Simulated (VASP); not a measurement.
# EuS2 (Fm-3m) in VASP: single point with PBE+U

Aim: the single point of EuS2 with PBE+U.

Everything below comes from runs of VASP 6.6.1. Logs are shortened: lines on timing, memory, paths and dates and some standing lists are left out, and cuts for length are marked.

## (1) The cell of the first run

Symmetry: Fm-3m, No. 225, cubic system. The conventional cell has a = 6.718 Å, b = 6.718 Å, c = 6.718 Å, α = 90.00°, β = 90.00°, γ = 90.00°. Within 3.8 Å of Eu (site symmetry m-3m) lie 8 S at 2.91 Å. S (site symmetry -43m) has 4 Eu at 2.91 Å and 6 S at 3.36 Å within 3.8 Å.

## (2) Single point, PBE+U

Input file INCAR:

```
SYSTEM = EuS2
PREC = Accurate
ENCUT = 520
EDIFF = 1E-6
ISMEAR = 0
SIGMA = 0.05
LREAL = .False.
LASPH = .True.
NELM = 150
ALGO = Normal
ISIF = 2
LWAVE = .False.
LCHARG = .False.
LMAXMIX = 6
LDAU = .True.
LDAUTYPE = 2
LDAUL = 3 -1
LDAUU = 6 0
LDAUJ = 0 0
LDAUPRINT = 1
GGA = PE
NBANDS = 22
```

Input file KPOINTS:

```
Automatic mesh
0
Gamma
  8 8 8
  0 0 0
```

Input file POSCAR:

```
EuS2
1.0
    0.0000000000      3.3588959891      3.3588959891
    3.3588959891      0.0000000000      3.3588959891
    3.3588959891      3.3588959891      0.0000000000
Eu S
1 2
Direct
    0.0000000000      0.0000000000      0.0000000000
    0.2500000000      0.2500000000      0.2500000000
    0.7500000000      0.7500000000      0.7500000000
```

Potentials or basis: VASP PAW PBE potentials, release 64 (Eu, S).

Started as:

```
$ cat potpaw_PBE.64/Eu/POTCAR potpaw_PBE.64/S/POTCAR > POTCAR
$ mpirun -np 1 vasp_std > vasp.out
```

OUTCAR:

```text
SYSTEM = EuS2
   PREC = Accurate
   ENCUT = 520
   EDIFF = 1E-6
   ISMEAR = 0
   LREAL = .False.
   LASPH = .True.
   NELM = 150
   ISIF = 2
   GGA = PE

 ion  position               nearest neighbor table
   1  0.000  0.000  0.000-   3 2.91   3 2.91   3 2.91   2 2.91   2 2.91   2 2.91   3 2.91   2 2.91

   2  0.250  0.250  0.250-   1 2.91   1 2.91   1 2.91   1 2.91
   3  0.750  0.750  0.750-   1 2.91   1 2.91   1 2.91   1 2.91

  LATTYP: Found a face centered cubic cell.
 ALAT       =     6.7177919782

  Lattice vectors:

 A1 = (   0.0000000000,   3.3588959891,   3.3588959891)
 A2 = (   3.3588959891,   0.0000000000,   3.3588959891)
 A3 = (   3.3588959891,   3.3588959891,   0.0000000000)

Analysis of symmetry for initial positions (statically):
=====================================================================
 Subroutine PRICEL returns:
 Original cell was already a primitive cell.

 Routine SETGRP: Setting up the symmetry group for a
 face centered cubic supercell.

 Subroutine GETGRP returns: Found 48 space group operations
 (whereof 48 operations were pure point group operations)
 out of a pool of 48 trial point group operations.

The static configuration has the point symmetry O_h .

Analysis of symmetry for dynamics (positions and initial velocities):
=====================================================================
 Subroutine PRICEL returns:
 Original cell was already a primitive cell.

 Routine SETGRP: Setting up the symmetry group for a
 face centered cubic supercell.

 Subroutine GETGRP returns: Found 48 space group operations
 (whereof 48 operations were pure point group operations)
 out of a pool of 48 trial point group operations.

The dynamic configuration has the point symmetry O_h .

 Subroutine INISYM returns: Found 48 space group operations
 (whereof 48 operations are pure point group operations),
 and found     1 'primitive' translations

----------------------------------------------------------------------------------------

                                     Primitive cell

  volume of cell :      75.7914

  direct lattice vectors                    reciprocal lattice vectors
     0.000000000  3.358895989  3.358895989    -0.148858435  0.148858435  0.148858435
     3.358895989  0.000000000  3.358895989     0.148858435 -0.148858435  0.148858435
     3.358895989  3.358895989  0.000000000     0.148858435  0.148858435 -0.148858435

  length of vectors
     4.750196262  4.750196262  4.750196262     0.257830372  0.257830372  0.257830372

  position of ions in fractional coordinates (direct lattice)
     0.000000000  0.000000000  0.000000000
     0.250000000  0.250000000  0.250000000
     0.750000000  0.750000000  0.750000000

  ion indices of the primitive-cell ions
   primitive index   ion index
                 1           1
                 2           2
                 3           3

----------------------------------------------------------------------------------------

 KPOINTS: Automatic mesh

Automatic generation of k-mesh.
 Grid dimensions read from file:
 generate k-points for:    8    8    8

 Generating k-lattice:

  Cartesian coordinates                     Fractional coordinates (reciprocal lattice)
    -0.018607304  0.018607304  0.018607304     0.125000000  0.000000000  0.000000000
     0.018607304 -0.018607304  0.018607304     0.000000000  0.125000000  0.000000000
     0.018607304  0.018607304 -0.018607304     0.000000000  0.000000000  0.125000000

  Length of vectors
     0.032228797  0.032228797  0.032228797

  Shift w.r.t. Gamma in fractional coordinates (k-lattice)
     0.000000000  0.000000000  0.000000000

 Subroutine IBZKPT returns following result:
 ===========================================

 Found     29 irreducible k-points:

 Following reciprocal coordinates:
            Coordinates               Weight
  0.000000  0.000000  0.000000      1.000000
  0.125000  0.000000  0.000000      8.000000
  0.250000  0.000000  0.000000      8.000000
  0.375000  0.000000  0.000000      8.000000
  0.500000  0.000000  0.000000      4.000000
  0.125000  0.125000  0.000000      6.000000
[... 16 lines left out ...]
  0.500000  0.250000  0.125000     48.000000
 -0.375000  0.250000  0.125000     24.000000
 [... further k-points ...]
   k-points           NKPTS =     29   k-points in BZ     NKDIM =     29   number of bands    NBANDS=     22
   number of dos      NEDOS =    301   number of ions     NIONS =      3
   total plane-waves  NPLWV =  46656
   dimension x,y,z NGX =    36 NGY =   36 NGZ =   36
   dimension x,y,z NGXF=    72 NGYF=   72 NGZF=   72
   ions per type =               1   2
   NGX,Y,Z   is equivalent  to a cutoff of  12.60, 12.60, 12.60 a.u.
   NGXF,Y,Z  is equivalent  to a cutoff of  25.20, 25.20, 25.20 a.u.
 SYSTEM =  EuS2
   PREC   = accura    normal or accurate (medium, high low for compatibility)
   ISTART =      0    job   : 0-new  1-cont  2-samecut
   ICHARG =      2    charge: 1-file 2-atom 10-const
   ISPIN  =      1    spin polarized calculation?
   LNONCOLLINEAR =      F non collinear calculations
   LSORBIT =      F    spin-orbit coupling
   LASPH  =      T    aspherical Exc in radial PAW
   ENCUT  =  520.0 eV  38.22 Ry    6.18 a.u.   8.83  8.83  8.83*2*pi/ulx,y,z
   NELM   =    150;   NELMIN=  2; NELMDL= -5     # of ELM steps
   EDIFF  = 0.1E-05   stopping-criterion for ELM
   LREAL  =      F    real-space projection
[... 7 lines left out ...]
   TEBEG  =    0.0;   TEEND  =   0.0 temperature during run
   PSTRESS=    0.0 pullay stress
   NELECT =      29.0000    total number of electrons
   NUPDOWN=      -1.0000    fix difference up-down
   EMIN   =  10.00;   EMAX   =-10.00  energy-range for DOS
   EFERMI =   0.00;   METHOD = LEGACY
   ISMEAR =     0;   SIGMA  =   0.05  broadening in eV -4-tet -1-fermi 0-gaus
   EFERMI_NEDOS =   21; number of points for ismear=-14 and -15
   IALGO  =     38    algorithm
   IMIX   =      4    mixing-type and parameters
     AMIX     =   0.40;   BMIX     =  1.00
     AMIX_MAG =   1.60;   BMIX_MAG =  1.00
  volume/ion in A,a.u.               =      25.26       170.49
  Fermi-wavevector in a.u.,A,eV,Ry     =   1.188505  2.245948 19.218823  1.412544
  Thomas-Fermi vector in A             =   2.324633
   LORBIT       =      0    0 simple, 1 ext, 2 COOP (PROOUT), +10 PAW based schemes
 LDA+U is selected, type is set to LDAUTYPE =  2
   angular momentum for each species LDAUL =     3   -1
   U (eV)           for each species LDAUU =   6.0  0.0
   J (eV)           for each species LDAUJ =   0.0  0.0
   GGA     = PE    functional components
   LHFCALC =     F    Hartree Fock is set to
   AEXX    =    0.0000 exact exchange contribution
   IVDW    =     0    specifies the selected vdW correction
   LEPSILON=     F    determine dielectric tensor
   LRPA    =     F    only Hartree local field effects (RPA)
 non-spin polarized calculation
 Gauss-broadening in eV      SIGMA  =   0.05
  energy-cutoff  :      520.00
  volume of cell :       75.79
 maximum number of plane-waves:      2085
   NGX = 17   NGY = 17   NGZ = 17

atom =   1  type =  1  l = 3

 onsite density matrix

spin component  1

  0.3801 -0.0000 -0.4732  0.0000 -0.0000 -0.0000 -0.0000
 -0.0000  0.0272  0.0000  0.0000  0.0000  0.0000  0.0000
 -0.4732  0.0000  0.6244 -0.0000  0.0000  0.0000 -0.0000
  0.0000  0.0000 -0.0000  0.0136 -0.0000 -0.0000 -0.0000
 -0.0000  0.0000  0.0000 -0.0000  0.6244  0.0000  0.4732
 -0.0000  0.0000  0.0000 -0.0000  0.0000  0.9909 -0.0000
 -0.0000  0.0000 -0.0000 -0.0000  0.4732 -0.0000  0.3801

spin component  2

  0.3801 -0.0000 -0.4732  0.0000 -0.0000 -0.0000 -0.0000
 -0.0000  0.0272  0.0000  0.0000  0.0000  0.0000  0.0000
 -0.4732  0.0000  0.6244 -0.0000  0.0000  0.0000 -0.0000
  0.0000  0.0000 -0.0000  0.0136 -0.0000 -0.0000 -0.0000
 -0.0000  0.0000  0.0000 -0.0000  0.6244  0.0000  0.4732
 -0.0000  0.0000  0.0000 -0.0000  0.0000  0.9909 -0.0000
 -0.0000  0.0000 -0.0000 -0.0000  0.4732 -0.0000  0.3801

 occupancies and eigenvectors

  o =  0.0136  v =  0.0000  0.0000  0.0000  0.0001  0.6124  0.0000 -0.7906  0.0000  0.0000  0.0000  0.0000  0.0000  0.0000  0.0000      0.0000  0.0000  0.0000  0.0000  0.0000  0.0000  0.0000  0.0000  0.0000  0.0000  0.0000  0.0000  0.0000  0.0000
  o =  0.0136  v =  0.0000  0.0000  0.0000  0.0000  0.0000  0.0000  0.0000  0.0000  0.0000  0.0000  0.0001  0.6124  0.0000 -0.7906      0.0000  0.0000  0.0000  0.0000  0.0000  0.0000  0.0000  0.0000  0.0000  0.0000  0.0000  0.0000  0.0000  0.0000
  o =  0.0136  v =  0.7906  0.0000  0.6124  0.0000 -0.0000 -0.0000  0.0000  0.0000  0.0000  0.0000  0.0000  0.0000  0.0000  0.0000      0.0000  0.0000  0.0000  0.0000  0.0000  0.0000  0.0000  0.0000  0.0000  0.0000  0.0000  0.0000  0.0000  0.0000
  o =  0.0136  v =  0.0000  0.0000  0.0000  0.0000  0.0000  0.0000  0.0000  0.7906  0.0000  0.6124  0.0000 -0.0000 -0.0000  0.0000      0.0000  0.0000  0.0000  0.0000  0.0000  0.0000  0.0000  0.0000  0.0000  0.0000  0.0000  0.0000  0.0000  0.0000
  o =  0.0136  v =  0.0000  0.0000  0.0000 -1.0000  0.0000 -0.0000 -0.0000  0.0000  0.0000  0.0000  0.0000  0.0000  0.0000  0.0000      0.0000  0.0000  0.0000  0.0000  0.0000  0.0000  0.0000  0.0000  0.0000  0.0000  0.0000  0.0000  0.0000  0.0000
  o =  0.0136  v =  0.0000  0.0000  0.0000  0.0000  0.0000  0.0000  0.0000  0.0000  0.0000  0.0000 -1.0000  0.0000 -0.0000 -0.0000      0.0000  0.0000  0.0000  0.0000  0.0000  0.0000  0.0000  0.0000  0.0000  0.0000  0.0000  0.0000  0.0000  0.0000
  o =  0.0272  v =  0.0000  0.0000  0.0000  0.0000  0.0000  0.0000  0.0000  0.0000 -1.0000  0.0000 -0.0000  0.0000  0.0000 -0.0000      0.0000  0.0000  0.0000  0.0000  0.0000  0.0000  0.0000  0.0000  0.0000  0.0000  0.0000  0.0000  0.0000  0.0000
  o =  0.0272  v =  0.0000 -1.0000  0.0000 -0.0000  0.0000  0.0000 -0.0000  0.0000  0.0000  0.0000  0.0000  0.0000  0.0000  0.0000      0.0000  0.0000  0.0000  0.0000  0.0000  0.0000  0.0000  0.0000  0.0000  0.0000  0.0000  0.0000  0.0000  0.0000
  o =  0.9909  v =  0.0000  0.0000  0.0000  0.0000  0.0000  0.0000  0.0000  0.6124  0.0000 -0.7906  0.0000 -0.0000 -0.0000 -0.0000      0.0000  0.0000  0.0000  0.0000  0.0000  0.0000  0.0000  0.0000  0.0000  0.0000  0.0000  0.0000  0.0000  0.0000
  o =  0.9909  v =  0.6124  0.0000 -0.7906  0.0000 -0.0000 -0.0000 -0.0000  0.0000  0.0000  0.0000  0.0000  0.0000  0.0000  0.0000      0.0000  0.0000  0.0000  0.0000  0.0000  0.0000  0.0000  0.0000  0.0000  0.0000  0.0000  0.0000  0.0000  0.0000
  o =  0.9909  v =  0.0000  0.0000  0.0000  0.0000  0.0000  0.0000  0.0000 -0.0000 -0.0000  0.0000 -0.0000 -0.7906  0.0001 -0.6124      0.0000  0.0000  0.0000  0.0000  0.0000  0.0000  0.0000  0.0000  0.0000  0.0000  0.0000  0.0000  0.0000  0.0000
  o =  0.9909  v = -0.0000 -0.0000  0.0000 -0.0000 -0.7906  0.0001 -0.6124  0.0000  0.0000  0.0000  0.0000  0.0000  0.0000  0.0000      0.0000  0.0000  0.0000  0.0000  0.0000  0.0000  0.0000  0.0000  0.0000  0.0000  0.0000  0.0000  0.0000  0.0000
  o =  0.9909  v = -0.0000 -0.0000  0.0000  0.0000 -0.0001 -1.0000 -0.0000  0.0000  0.0000  0.0000  0.0000  0.0000  0.0000  0.0000      0.0000  0.0000  0.0000  0.0000  0.0000  0.0000  0.0000  0.0000  0.0000  0.0000  0.0000  0.0000  0.0000  0.0000
  o =  0.9909  v =  0.0000  0.0000  0.0000  0.0000  0.0000  0.0000  0.0000 -0.0000 -0.0000  0.0000  0.0000 -0.0001 -1.0000 -0.0000      0.0000  0.0000  0.0000  0.0000  0.0000  0.0000  0.0000  0.0000  0.0000  0.0000  0.0000  0.0000  0.0000  0.0000

 number of electron      28.9999993 magnetization

 Free energy of the ion-electron system (eV)
  ---------------------------------------------------
  ext. energy  EPLUGINS =         0.00000000
  ---------------------------------------------------
  free energy    TOTEN  =       -15.26885001 eV

  energy without entropy =      -15.26351681  energy(sigma->0) =      -15.26618341

 E-fermi :   2.4335     XC(G=0):  -9.4373

 val. band max:        2.4292033351   @ k =   0.5000   0.3750   0.1250
 cond. band min:       2.4829760070   @ k =  -0.3750   0.2500   0.0000
 fundamental gap:      0.0537726719
 Fermi energy:         2.4334623268

 k-point     1 :       0.0000    0.0000    0.0000
  band No.  band energies     occupation
      1     -38.6515      2.00000
      2     -17.2637      2.00000
      3     -17.2637      2.00000
      4     -17.2637      2.00000
      5      -9.6634      2.00000
      6      -7.6824      2.00000
[... 14 lines left out ...]
     21       5.5901      0.00000
     22       7.7646      0.00000
[... 552 lines left out ...]
  band No.  band energies     occupation
      1     -38.6486      2.00000
      2     -17.3730      2.00000
      3     -17.3143      2.00000
      4     -17.2853      2.00000
      5      -8.6630      2.00000
      6      -8.4396      2.00000
[... 14 lines left out ...]
     21       6.5678      0.00000
     22       7.6508      0.00000

 [... further k-points ...]
[... 5 lines left out ...]
  --------------------------------------------------------------------------------------
  -------------------------------------------------------------------------------------
  Total       -1.2383856     -1.2383856     -1.2383856      0.0000000     -0.0000000      0.0000000
  in kB      -26.1786230    -26.1786230    -26.1786230      0.0000000     -0.0000000      0.0000000
  external PRESSURE =     -26.1786230 kB  Pullay stress =       0.0000000 kB

 VOLUME and BASIS-vectors are now :
 -----------------------------------------------------------------------------
  energy-cutoff  :      520.00
  volume of cell :       75.79
      direct lattice vectors                 reciprocal lattice vectors
     0.000000000  3.358895989  3.358895989    -0.148858435  0.148858435  0.148858435
     3.358895989  0.000000000  3.358895989     0.148858435 -0.148858435  0.148858435
     3.358895989  3.358895989  0.000000000     0.148858435  0.148858435 -0.148858435

 POSITION                                       TOTAL-FORCE (eV/Angst)
 -----------------------------------------------------------------------------------
      0.00000      0.00000      0.00000        -0.000000     -0.000000      0.000000
      1.67945      1.67945      1.67945        -0.000000     -0.000000     -0.000000
      5.03834      5.03834      5.03834         0.000000      0.000000      0.000000
 -----------------------------------------------------------------------------------
    total drift:                               -0.000000      0.000000      0.000000

  FREE ENERGIE OF THE ION-ELECTRON SYSTEM (eV)
  ---------------------------------------------------
  free  energy   TOTEN  =       -15.2688500066 eV

  energy  without entropy=      -15.2635168053  energy(sigma->0) =      -15.26618341
```

It took 5.2 min on 1 thread of Intel Xeon Platinum 8259CL at 2.50GHz (Skylake/Cascade Lake), shared host; peak memory 0.23 GiB.

What came out:

* Free energy: -15.2689 eV
* Pressure: -2.6 GPa

Levels at points of the mesh, in eV from the Fermi level:
```csv
k point,band 12,band 13,band 14,band 15,band 16,band 17,band 18,band 19
"(0.00, 0.00, 0.00)",-2.97,0.08,0.08,0.08,2.04,2.04,2.04,2.41
"(0.50, 0.00, 0.00)",-1.70,-1.42,-0.97,-0.97,1.76,1.84,1.84,2.43
"(0.50, 0.50, 0.00)",-2.20,-0.24,-0.24,0.62,1.77,1.77,1.80,2.71
```

Eigenvalues of the final occupation matrices:
```csv
site,spin,trace,eigenvalues
site 1 f,1,3.04,0.01 0.01 0.01 0.03 0.99 0.99 0.99
site 1 f,2,3.04,0.01 0.01 0.01 0.03 0.99 0.99 0.99
```

Caveat: spin-orbit coupling is left out, which moves the levels of the heavy elements; the run has no spin polarisation; U without spin polarisation on a metal has little footing.
